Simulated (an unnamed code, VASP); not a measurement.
**Two plane-wave programs on Ga**

INCAR

```
SYSTEM = Ga
PREC = Accurate
ENCUT = 520
EDIFF = 1E-6
ISMEAR = -1
SIGMA = 0.01
LREAL = .FALSE.
LASPH = .TRUE.
NELM = 150
ALGO = Normal
ISIF = 2
LWAVE = .FALSE.
LCHARG = .TRUE.
ISPIN = 2
MAGMOM = 1
LORBIT = 11
GGA = B5
ALDAX = 1.0
AGGAX = 1.0
AGGAC = 1.0
ALDAC = 0.0
LELF = .TRUE.
LVHAR = .TRUE.
ISYM = 0
NBANDS = 16
```

The input KPOINTS:

```
regular mesh
0
G
  1 1 1
  0 0 0
```

File POSCAR:

```
Ga
1.0
   14.0000000000      0.0000000000      0.0000000000
    0.0000000000     14.4000000000      0.0000000000
    0.0000000000      0.0000000000     14.8000000000
Ga
1
Direct
    0.5000000000      0.5000000000      0.5000000000
```

Input for the unnamed code:

```yaml
crystal:
  lattice:
    - [14.0, 0.0, 0.0]
    - [0.0, 14.4, 0.0]
    - [0.0, 0.0, 14.8]
  atoms:
    - { symbol: Ga, position: [0.5, 0.5, 0.5], spin: 1.0 }
  symmetry: { detect: false, time_reversal: true }
hamiltonian:
  xc: blyp
  pseudopotentials:
    kind: paw
    paw:
      Ga: "pseudopotentials/Ga.paw"
basis:
  ecutwfc: 420
  fft_grid_basis: typed
kpoints:
  mp_grid: { grid: [1, 1, 1], shift: [0, 0, 0] }
magnetization:
  spin_polarized: true
scf:
  occupations: { method: fermi_dirac, width: 0.01 }
```

Alike in both runs: task single point; functional BLYP; k mesh 1 × 1 × 1; occupations fermi-dirac, width 0.01 eV; collinear spin.

|  | VASP | unnamed code |
| --- | --- | --- |
| version | VASP 6.6.1 | unnamed code |
| potentials or method | VASP PAW PBE potentials, release 64 (Ga_d), cutoff 520 eV | plane waves (420 eV) with PAW, scalar-relativistic |
| valence electrons in the cell | 13 | 13 |

```tsv
	VASP	unnamed code	unnamed code less VASP
net moment per atom (μB)	1.00	1.00	0.000
size of the moment on the site where the two differ most (μB)	0.28	1.00	+0.722
```

VASP's potentials were made for PBE, not for BLYP. Site moments also hang on the region over which each program counts them. The unnamed code's warnings: negative dielectric reading, stability check not made.

Cost of the runs:

- unnamed code: 197 s of wall time on 4 threads of an Arm Neoverse V1, started by `dft run input.yaml --threads 4 --pin off --max-ram 8192MiB --backend cpu --events-out ev --progress --plain --runs-dir out`.

Each time is that of a single run on a host shared with other jobs, which can slow it. A time includes anything else that the run computed. The unnamed code was a development build. These times show the scale of the cost.
